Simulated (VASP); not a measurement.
## ZnO: single point with PBE

ZnO:

```
Zn O
1.0
     3.24940    0.00000    0.00000
    -1.62470    2.81406    0.00000
     0.00000    0.00000    5.15176
Zn O
2 2
Direct
  0.33333 0.66667 0.99912
  0.66667 0.33333 0.49912
  0.33333 0.66667 0.38298
  0.66667 0.33333 0.88298
```

This cell differs from its parent crystal: z stretched by -1 %, then relaxed in part.

```json
{
  "Program": "VASP 6.6.1",
  "Task": "single point",
  "Functional": "PBE",
  "Potentials or basis": "VASP PAW PBE potentials, release 64 (Zn, O)",
  "Cutoff": "600 eV",
  "k mesh": "11 × 11 × 6",
  "Occupations": "fermi-dirac, width 0.02 eV",
  "Spin": "no spin polarisation",
  "Dipole correction": "no",
  "Further INCAR settings": "ALGO = Normal; EDIFF = 1e-06; NBANDS = 26"
}
```

| Item | Value |
| --- | --- |
| Pressure | 7.4 GPa |
| Largest force | 0.007 eV/Å |
| Band gap on the k mesh | 0.82 eV |

Forces in eV/Å, atoms in the order of the input:
```
Zn   0.000  0.000 -0.007
Zn   0.000  0.000 -0.007
O    0.000  0.000  0.007
O    0.000  0.000  0.007
```

Stress tensor (GPa, compression positive):
```
6.84 0.00 0.00
0.00 6.84 0.00
0.00 0.00 8.54
```

Levels at points of the mesh, in eV from the valence-band top:
```csv
k point,band 15,band 16,band 17,band 18,band 19,band 20,band 21,band 22
"(0.00, 0.00, 0.00)",-0.81,-0.09,0.00,0.00,0.82,5.20,8.38,12.81
"(0.00, 0.00, 0.50)",-0.40,-0.40,-0.40,-0.40,3.50,3.50,10.20,10.20
```

It took 120 s on 1 thread of AMD EPYC 7R43 64-Core Processor (Zen 3) (shared host), peak memory 0.18 GiB.

Caveat: the cell differs from its parent crystal (z stretched by -1 %, then relaxed in part); the cell stands under pressure.
